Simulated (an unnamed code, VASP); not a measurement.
**One calculation of Cr, two programs**

File POSCAR:

```
Cr
1.0
   -1.4149597590      1.4149597590      1.4149597590
    1.4149597590     -1.4149597590      1.4149597590
    1.4149597590      1.4149597590     -1.4149597590
Cr
1
Direct
    0.0000000000      0.0000000000      0.0000000000
```

Contents of INCAR.step1:

```
SYSTEM = Cr
  ALGO = Normal
  EDIFF = 1E-5
  ENCUT = 550
  GGA = PE
  GGA_COMPAT = .False.
  ISMEAR = -1
  LASPH = .True.
  LCHARG = .False.
  LREAL = .False.
  LWAVE = .True.
  NBANDS = 12
  NELM = 120
  PREC = Accurate
  SIGMA = 0.1
```

Contents of INCAR.step2:

```
SYSTEM = Cr
  ALGO = Normal
  EDIFF = 1E-6
  ENCUT = 550
  GGA_COMPAT = .False.
  ISIF = 2
  ISMEAR = -1
  ISTART = 1
  LASPH = .True.
  LCHARG = .False.
  LMIXTAU = .True.
  LREAL = .False.
  LWAVE = .False.
  METAGGA = R2SCAN
  NBANDS = 12
  NELM = 120
  PREC = Accurate
  SIGMA = 0.1
```

Contents of KPOINTS:

```
k-points
0
Gamma
  5 5 5
  0 0 0
```

Input for the unnamed code:

```yaml
crystal:
  lattice:
    - [-1.414959759, 1.414959759, 1.414959759]
    - [1.414959759, -1.414959759, 1.414959759]
    - [1.414959759, 1.414959759, -1.414959759]
  atoms:
    - { symbol: Cr, position: [0.0, 0.0, 0.0] }
hamiltonian:
  xc: r2scan
  pseudopotentials:
    kind: paw
    paw:
      Cr: "pseudopotentials/Cr.paw"
basis:
  ecutwfc: 500
  fft_grid_basis: typed
kpoints:
  mp_grid: { grid: [5, 5, 5], shift: [0, 0, 0] }
magnetization:
  spin_polarized: false
scf:
  occupations: { method: fermi_dirac, width: 0.1 }
  lower_state_search: "off"
output:
  stress: true
```

Alike in both runs: task single point; functional r2SCAN; k mesh 5 × 5 × 5; occupations fermi-dirac, width 0.1 eV; no spin polarisation.

```csv
,VASP,unnamed code
version,VASP 6.6.1,unnamed code
potentials or method,"VASP PAW PBE potentials, release 64 (Cr_pv)","plane waves (500 eV) with PAW, scalar-relativistic"
plane-wave cutoff (eV),550,500
valence electrons in the cell,12,14
```

|  | VASP | unnamed code | unnamed code less VASP |
| --- | --- | --- | --- |
| pressure (GPa) | 0.2 | -0.5 | -0.67 |

VASP's potentials were made for PBE, not for r2SCAN. VASP's potentials hold 12 valence electrons a cell and the unnamed code's 14, so a difference there can come from the potentials and not from the codes.

The k mesh is coarse, so the values compare programs but aren't converged.

Time and hardware:

- unnamed code: 0.53 s of wall time on 2 threads of an Arm Neoverse V1, started by `dft run input.yaml --threads 2 --pin off --max-ram 5120MiB --backend cpu --events-out ev --progress --plain --runs-dir out`.

Each time is that of a single run on a host shared with other jobs, which can slow it. A run may also have computed things that aren't shown. The unnamed code was a development build.
